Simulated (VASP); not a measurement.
Set up this calculation in VASP 6.6.1, as the native input.

```
Task                   : single point
Functional             : PBE
Potentials or basis    : VASP PAW PBE potentials, release 64 (Sc_sv, W_sv, Se, O)
Cutoff                 : 600 eV
k mesh                 : 3 × 3 × 2
Occupations            : gaussian, width 0.15 eV
Spin                   : no spin polarisation
Dipole correction      : no
Further INCAR settings : ALGO = Normal; EDIFF = 1e-06; NBANDS = 34
```

The structure of ScWSe2O2 lies in POSCAR:

```
ScWSe2O2
1.0
    4.3838508758      0.0000000000      0.0000000000
   -2.1919254379      3.7965262248      0.0000000000
    0.0000000000      0.0000000000      5.9400792509
Sc W Se O
1 1 2 2
Direct
    0.0000000000      0.0000000000      0.0000000000
    0.0000000000      0.0000000000      0.5000000000
    0.3333333333      0.6666666667      0.5000000000
    0.6666666667      0.3333333333      0.5000000000
    0.3333333333      0.6666666667      0.0000000000
    0.6666666667      0.3333333333      0.0000000000
```

The cell was generated, and may not be a known phase.

One way to write it, as run:

INCAR

```
SYSTEM = ScWSe2O2
ALGO = Normal
EDIFF = 1E-6
ENCUT = 600
GGA = PE
GGA_COMPAT = .FALSE.
ISIF = 2
ISMEAR = 0
LASPH = .TRUE.
LCHARG = .FALSE.
LREAL = .FALSE.
LWAVE = .FALSE.
NBANDS = 34
NELM = 120
PREC = Accurate
SIGMA = 0.15
```

KPOINTS

```
k-points
0
G
  3 3 2
  0 0 0
```

Potentials or basis: VASP PAW PBE potentials, release 64 (Sc_sv, W_sv, Se, O).

Run with:

```console
$ cat potpaw_PBE.64/Sc_sv/POTCAR potpaw_PBE.64/W_sv/POTCAR potpaw_PBE.64/Se/POTCAR potpaw_PBE.64/O/POTCAR > POTCAR
$ mpirun -np 1 vasp_std > vasp.out
```

It gave:

```json
{
  "Pressure": "-0.1 GPa",
  "Band gap on the k mesh": "zero (an odd number of electrons rules out a gap without spin polarisation)"
}
```

Caveat: the k points lie up to 0.55 Å⁻¹ apart, too coarse for converged energies and pressures of a metal; spin-orbit coupling is left out, which moves the levels of the heavy elements; an odd number of electrons without spin polarisation forces a metal; a magnetic or distorted state may lie lower.

It took 47 s on 1 thread of Intel(R) Xeon(R) Processor (Emerald Rapids), with other jobs on the host, peak memory 0.25 GiB.
